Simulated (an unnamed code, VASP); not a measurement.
# Two plane-wave programs on Mg5SiN2

```
Mg Si N
1.0
     1.83371   -5.63182    0.00000
     1.83371    5.63182    0.00000
     0.00000    0.00000   13.70317
Mg Si N
10 2 4
Direct
  0.96733 0.03267 0.90870
  0.96733 0.03267 0.59130
  0.70959 0.29041 0.93175
  0.70959 0.29041 0.56825
  0.03267 0.96733 0.40870
  0.03267 0.96733 0.09130
  0.29041 0.70959 0.43175
  0.29041 0.70959 0.06825
  0.16209 0.83791 0.75000
  0.83791 0.16209 0.25000
  0.84142 0.15858 0.75000
  0.15858 0.84142 0.25000
  0.13595 0.86405 0.96426
  0.13595 0.86405 0.53574
  0.86405 0.13595 0.46426
  0.86405 0.13595 0.03574
```

Alike in both runs: functional PBE; k mesh 3 × 3 × 1; occupations gaussian, width 0.15 eV; no spin polarisation.

The unnamed code relaxed the structure, and its values are those at the end. VASP's run is a single point on that final structure, the one shown.

```csv
,VASP,unnamed code
version,VASP 6.6.1,unnamed code
potentials or method,"VASP PAW PBE potentials, release 64 (Mg, Si, N)","scalar-relativistic, plane waves, PAW"
plane-wave cutoff (eV),520,420
valence electrons in the cell,48,128
```

VASP gave:

```
gap on the k mesh at the Fermi level (eV) : none
pressure (GPa)                            : -0.2
rms of the force components (eV/Å)        : 0.035
```

Q: Which values does the unnamed code return?

A: gap on the k mesh at the Fermi level (eV): none; pressure (GPa): 0.0; rms of the force components (eV/Å): 0.032.

A gap of «none» marks a metal or a gap that the smearing closes. VASP's potentials hold 48 valence electrons a cell and the unnamed code's 128, so a difference there can come from the potentials and not from the codes.

The k mesh is coarse, so the values compare programs but aren't converged.

Run times:

- unnamed code: 74 s of wall time on 1 thread of an Intel Xeon Platinum 8259CL (Skylake/Cascade Lake), started by `dft run input.yaml --threads 1 --pin off --max-ram 2560MiB --backend cpu --events-out ev --progress --plain --runs-dir out`.

Each run was timed once on a host shared with other jobs, which can slow it. The unnamed code's time covers its whole relaxation, of 14 steps. The unnamed code was a development build. These times show the scale of the cost.
